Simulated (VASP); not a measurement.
# SiGe in VASP: notebook

The runs below take SiGe through single point, with PBE+D3(BJ).

All numbers are computed with VASP 6.6.1; they aren't measurements. Logs are shortened: lines on timing, memory, paths and dates and some standing lists are left out, and cuts for length are marked.

## (1) The cell of the first run

The cell holds a sheet with vacuum, 4 atoms: a = 3.916 Å, b = 3.916 Å, c = 32.409 Å, α = 90.00°, β = 90.00°, γ = 120.00°.

## (2) Single point, PBE+D3(BJ)

File INCAR:

```
SYSTEM = SiGe
ALGO = Normal ; DIPOL = 0.5 0.5 0.293
EDIFF = 1E-6 ; ENCUT = 520
GGA = PE ; IDIPOL = 3
ISIF = 2 ; ISMEAR = 0
IVDW = 12 ; LASPH = .TRUE.
LCHARG = .TRUE. ; LDIPOL = .TRUE.
LELF = .TRUE. ; LREAL = .FALSE.
LVACPOTAV = .TRUE. ; LVHAR = .TRUE.
LWAVE = .FALSE. ; NBANDS = 26
NELM = 80 ; PREC = Accurate
SIGMA = 0.01
```

File KPOINTS:

```
k-points
0
G
  12 12 1
  0 0 0
```

File POSCAR:

```
SiGe
1.0
    3.9155890541      0.0000002691      0.0000000000
   -1.9577947600      3.3909994571      0.0000000000
    0.0000000000      0.0000000000     32.4088004400
Si Ge
2 2
Direct
    0.6666666667      0.3333333333      0.2312881180
    0.0000000000      0.0000000000      0.3328584421
    0.3333333333      0.6666666667      0.2535323863
    0.3333333333      0.6666666667      0.3548420813
```

Potentials or basis: VASP PAW PBE potentials, release 64 (Si, Ge_d).

Run with:

```
$ cat potpaw_PBE.64/Si/POTCAR potpaw_PBE.64/Ge_d/POTCAR > POTCAR
$ mpirun -np 1 vasp_std > vasp.out
```

OUTCAR:

```text
SYSTEM = SiGe
   EDIFF = 1E-6
   ENCUT = 520
   GGA = PE
   ISIF = 2
   ISMEAR = 0
   IVDW = 12
   LASPH = .TRUE.
   LREAL = .FALSE.
   NELM = 80
   PREC = Accurate
 IVDW          = 12

 ion  position               nearest neighbor table
   1  0.667  0.333  0.231-   3 2.37   3 2.37   3 2.37
   2  0.000  0.000  0.333-   4 2.37   4 2.37   4 2.37
   3  0.333  0.667  0.254-   1 2.37   1 2.37   1 2.37
   4  0.333  0.667  0.355-   2 2.37   2 2.37   2 2.37

  LATTYP: Found a hexagonal cell.
 ALAT       =     3.9155890541
 C/A-ratio  =     8.2768646025

  Lattice vectors:

 A1 = (   3.9155890541,   0.0000002691,   0.0000000000)
 A2 = (  -1.9577947600,   3.3909994571,   0.0000000000)
 A3 = (   0.0000000000,   0.0000000000,  32.4088004400)

Analysis of symmetry for initial positions (statically):
=====================================================================
 Subroutine PRICEL returns:
 Original cell was already a primitive cell.

 Routine SETGRP: Setting up the symmetry group for a
 hexagonal supercell.

 Subroutine GETGRP returns: Found  6 space group operations
 (whereof  6 operations were pure point group operations)
 out of a pool of 24 trial point group operations.

The static configuration has the point symmetry C_3v.

Analysis of symmetry for dynamics (positions and initial velocities):
=====================================================================
 Subroutine PRICEL returns:
 Original cell was already a primitive cell.

 Routine SETGRP: Setting up the symmetry group for a
 hexagonal supercell.

 Subroutine GETGRP returns: Found  6 space group operations
 (whereof  6 operations were pure point group operations)
 out of a pool of 24 trial point group operations.

The dynamic configuration has the point symmetry C_3v.

 Subroutine INISYM returns: Found  6 space group operations
 (whereof  6 operations are pure point group operations),
 and found     1 'primitive' translations

----------------------------------------------------------------------------------------

                                     Primitive cell

  volume of cell :     430.3163

  direct lattice vectors                    reciprocal lattice vectors
     3.915589054  0.000000269  0.000000000     0.255389405  0.147449165  0.000000000
    -1.957794760  3.390999457  0.000000000    -0.000000020  0.294898296  0.000000000
     0.000000000  0.000000000 32.408800440     0.000000000  0.000000000  0.030855817

  length of vectors
[... 85 lines left out ...]
   NFREE  =      0    steps in history (QN), initial steepest desc. (CG)
   ISIF   =      2    stress and relaxation
   ISYM   =      2    0-nonsym 1-usesym 2-fastsym
   POTIM  = 0.5000    time-step for ionic-motion
   TEBEG  =    0.0;   TEEND  =   0.0 temperature during run
   PSTRESS=    0.0 pullay stress
   NELECT =      36.0000    total number of electrons
   NUPDOWN=      -1.0000    fix difference up-down
   EMIN   =  10.00;   EMAX   =-10.00  energy-range for DOS
   EFERMI =   0.00;   METHOD = LEGACY
   ISMEAR =     0;   SIGMA  =   0.01  broadening in eV -4-tet -1-fermi 0-gaus
   EFERMI_NEDOS =   21; number of points for ismear=-14 and -15
   IALGO  =     38    algorithm
   IMIX   =      4    mixing-type and parameters
     AMIX     =   0.40;   BMIX     =  1.00
     AMIX_MAG =   1.60;   BMIX_MAG =  1.00
  volume/ion in A,a.u.               =     107.58       725.98
  Fermi-wavevector in a.u.,A,eV,Ry     =   0.716000  1.353044  6.975110  0.512656
  Thomas-Fermi vector in A             =   1.804307
   LORBIT       =      0    0 simple, 1 ext, 2 COOP (PROOUT), +10 PAW based schemes
   GGA     = PE    functional components
   LHFCALC =     F    Hartree Fock is set to
   AEXX    =    0.0000 exact exchange contribution
   IVDW    =    12    specifies the selected vdW correction
   LEPSILON=     F    determine dielectric tensor
   LRPA    =     F    only Hartree local field effects (RPA)
 non-spin polarized calculation
 Gauss-broadening in eV      SIGMA  =   0.01
  energy-cutoff  :      520.00
  volume of cell :      430.32
 maximum number of plane-waves:     11671
 NGX is ok and might be reduce to    30
   NGX = 15   NGY = 15   NGZ =121

 dipolmoment           0.000000      0.000000      0.000975 electrons x Angstroem

 number of electron      35.9999986 magnetization

 dipolmoment           0.000000      0.000000     -0.035519 electrons x Angstroem

 Free energy of the ion-electron system (eV)
  ---------------------------------------------------
  ext. energy  EPLUGINS =         0.00000000
  ---------------------------------------------------
  free energy    TOTEN  =       -17.67205493 eV

  energy without entropy =      -17.67203409  energy(sigma->0) =      -17.67204451

 E-fermi :  -2.7392     XC(G=0):  -2.4126

 val. band max:       -2.7566418294   @ k =   0.2500   0.2500   0.0000
 cond. band min:      -2.7247221129   @ k =   0.3333   0.3333   0.0000
 fundamental gap:      0.0319197165
 Fermi energy:        -2.7391898518

 k-point     1 :       0.0000    0.0000    0.0000
  band No.  band energies     occupation
      1     -27.1049      2.00000
      2     -27.0730      2.00000
      3     -27.0730      2.00000
      4     -27.0122      2.00000
      5     -27.0122      2.00000
      6     -27.0028      2.00000
[... 540 lines left out ...]
     25       3.8502      0.00000
     26       3.8868      0.00000

------------------------ aborting loop because EDIFF is reached ----------------------------------------

 Edisp (eV)   -1.05707

 E8    (eV) :    -0.4773

  FORCE on cell =-STRESS in cart. coord.  units (eV):
  Direction    XX          YY          ZZ          XY          YZ          ZX
  --------------------------------------------------------------------------------------
  -------------------------------------------------------------------------------------
  Total      -0.05776    -0.05776    -0.02943    -0.00000     0.00000     0.00000
  in kB      -0.21505    -0.21505    -0.10959    -0.00000     0.00000     0.00000
  external pressure =       -0.18 kB  Pullay stress =        0.00 kB

 VOLUME and BASIS-vectors are now :
 -----------------------------------------------------------------------------
  energy-cutoff  :      520.00
  volume of cell :      430.32
      direct lattice vectors                 reciprocal lattice vectors
     3.915589054  0.000000269  0.000000000     0.255389405  0.147449165  0.000000000
    -1.957794760  3.390999457  0.000000000    -0.000000020  0.294898296  0.000000000
     0.000000000  0.000000000 32.408800440     0.000000000  0.000000000  0.030855817

 POSITION                                       TOTAL-FORCE (eV/Angst)
 -----------------------------------------------------------------------------------
      1.95779      1.13033      7.49577        -0.000000      0.000000      0.008409
      0.00000      0.00000     10.78754        -0.000000      0.000000      0.007634
     -0.00000      2.26067      8.21668        -0.000000     -0.000000     -0.008134
     -0.00000      2.26067     11.50001         0.000000      0.000000     -0.007909
 -----------------------------------------------------------------------------------
    total drift:                                0.000000      0.000000      0.002183

  FREE ENERGIE OF THE ION-ELECTRON SYSTEM (eV)
  ---------------------------------------------------
  free  energy   TOTEN  =       -18.7291227583 eV

  energy  without entropy=      -18.7291019158  energy(sigma->0) =      -18.72911234

 vacuum level on the upper side and lower side of the slab         1.723         2.207
```

OSZICAR:

```text
N       E                     dE             d eps       ncg     rms          rms(c)
DAV:   1     0.225604307677E+03    0.22560E+03   -0.16650E+04  1142   0.136E+03
DAV:   2     0.924458008057E+01   -0.21636E+03   -0.21009E+03  1298   0.278E+02
DAV:   3    -0.172081395642E+02   -0.26453E+02   -0.26247E+02  1520   0.118E+02
DAV:   4    -0.180003784711E+02   -0.79224E+00   -0.79146E+00  1270   0.265E+01
[... 15 lines left out ...]
DAV:  20    -0.176720483065E+02   -0.45762E-05   -0.11456E-07   946   0.207E-03    0.219E-04
DAV:  21    -0.176720515693E+02   -0.32628E-05   -0.74992E-08   864   0.100E-03    0.122E-04
DAV:  22    -0.176720533932E+02   -0.18239E-05   -0.38233E-08   908   0.645E-04    0.927E-05
DAV:  23    -0.176720544931E+02   -0.10999E-05   -0.17660E-08   822   0.482E-04    0.543E-05
DAV:  24    -0.176720549341E+02   -0.44106E-06   -0.23624E-09   926   0.335E-04
   1 F= -.18729123E+02 E0= -.18729112E+02  d E =-.208424E-04
```

stdout:

```text
POSCAR found type information on POSCAR SiGe
 POSCAR found :  2 types and       4 ions
 scaLAPACK will be used
 LDA part: xc-table for (Slater+PW92), standard interpolation
 POSCAR, INCAR and KPOINTS ok, starting setup
 FFT: planning ... GRIDC
 FFT: planning ... GRID_SOFT
 FFT: planning ... GRID
 WAVECAR not read
 entering main loop
 -----------------------------------------------------------------------------
|                                                                             |
|           W    W    AA    RRRRR   N    N  II  N    N   GGGG   !!!           |
|           W    W   A  A   R    R  NN   N  II  NN   N  G    G  !!!           |
|           W    W  A    A  R    R  N N  N  II  N N  N  G       !!!           |
|           W WW W  AAAAAA  RRRRR   N  N N  II  N  N N  G  GGG   !            |
|           WW  WW  A    A  R   R   N   NN  II  N   NN  G    G                |
|           W    W  A    A  R    R  N    N  II  N    N   GGGG   !!!           |
|                                                                             |
|     Did not find any points to average over, which means that no vacuum     |
|     field-free region was found. Please increase the size of  your cell     |
|     in the dimension of the dipole correction to obtain accurate            |
|     workfunction values.                                                    |
|                                                                             |
 -----------------------------------------------------------------------------
```

Run time: 9.9 min. Hardware: 1 thread of AMD EPYC 7R43 (Zen 3), shared host; peak memory 0.54 GiB.

Results:

- Free energy: -18.7291 eV
- Largest force: 0.008 eV/Å
- Band gap on the k mesh: 0.03 eV (least direct gap 0.22 eV)
- Dispersion energy per atom: -0.264 eV

Forces in eV/Å, atoms in the order of the input:
```
Si   0.000  0.000  0.008
Si   0.000  0.000  0.008
Ge   0.000  0.000 -0.008
Ge   0.000  0.000 -0.008
```

Levels at points of the mesh, in eV from the valence-band top:
```csv
k point,band 15,band 16,band 17,band 18,band 19,band 20,band 21,band 22
"(0.00, 0.00, 0.00)",-0.73,-0.73,-0.27,-0.27,1.18,1.74,2.35,3.40
"(0.50, 0.00, 0.00)",-2.37,-2.01,-1.69,-1.18,0.69,0.96,2.02,2.22
```

## (3) Single point, PBE+D3(BJ)

This run uses another cell than the first one.

File INCAR:

```
PREC     = Accurate       # precision mode
ENCUT    = 520            # plane-wave cutoff, eV
EDIFF    = 1E-7           # SCF threshold, eV
ISMEAR   = 0              # smearing method
SIGMA    = 0.01           # smearing width, eV
LREAL    = F              # projectors in reciprocal space
LASPH    = T              # aspherical terms in the spheres
NELM     = 100            # most SCF steps
ALGO     = Normal         # electronic algorithm
ISIF     = 2              # what is computed and relaxed
LWAVE    = F              # write WAVECAR
LCHARG   = F              # write CHGCAR
LDIPOL   = T            
IDIPOL   = 3            
DIPOL    = 0.5 0.5 0.293
GGA      = PE             # functional
IVDW     = 12             # dispersion correction
NBANDS   = 26             # bands
```

File KPOINTS:

```
regular mesh
0
Gamma
  12 12 1
```

File POSCAR:

```
SiGe
1.0
    3.9227829522      0.0000002696      0.0000000000
   -1.9613917095      3.3972295554      0.0000000000
    0.0000000000      0.0000000000     32.4088004400
Si Ge
2 2
Direct
    0.6666666667      0.3333333333      0.2316540115
    0.0000000000      0.0000000000      0.3327883312
    0.3333333333      0.6666666667      0.2536250691
    0.3333333333      0.6666666667      0.3544536159
```

Potentials or basis: VASP PAW PBE potentials, release 64 (Si, Ge_d).

Run with:

```
$ cat potpaw_PBE.64/Si/POTCAR potpaw_PBE.64/Ge_d/POTCAR > POTCAR
$ mpirun -np 1 vasp_std > vasp.out
```

Wall time 11 min (1 thread of AMD EPYC 7R43 (Zen 3), shared host); peak memory 0.55 GiB.

It converged, with:

```yaml
Free_energy: -18.7284 eV
Largest_force: 0.035 eV/Å
Band_gap_on_the_k_mesh: 0.02 eV (least direct gap 0.22 eV)
Dispersion_energy_per_atom: -0.264 eV
```

Forces on the atoms (eV/Å):
```
Si   0.000  0.000 -0.025
Si   0.000  0.000 -0.009
Ge   0.000  0.000 -0.001
Ge   0.000  0.000  0.035
```

Levels at points of the mesh, in eV from the valence-band top:
```
           k point  band 15  band 16  band 17  band 18  band 19  band 20  band 21  band 22
(0.00, 0.00, 0.00)    -0.78    -0.78    -0.32    -0.32     1.10     1.67     2.37     3.35
(0.50, 0.00, 0.00)    -2.42    -2.02    -1.72    -1.19     0.65     0.97     1.98     2.21
```
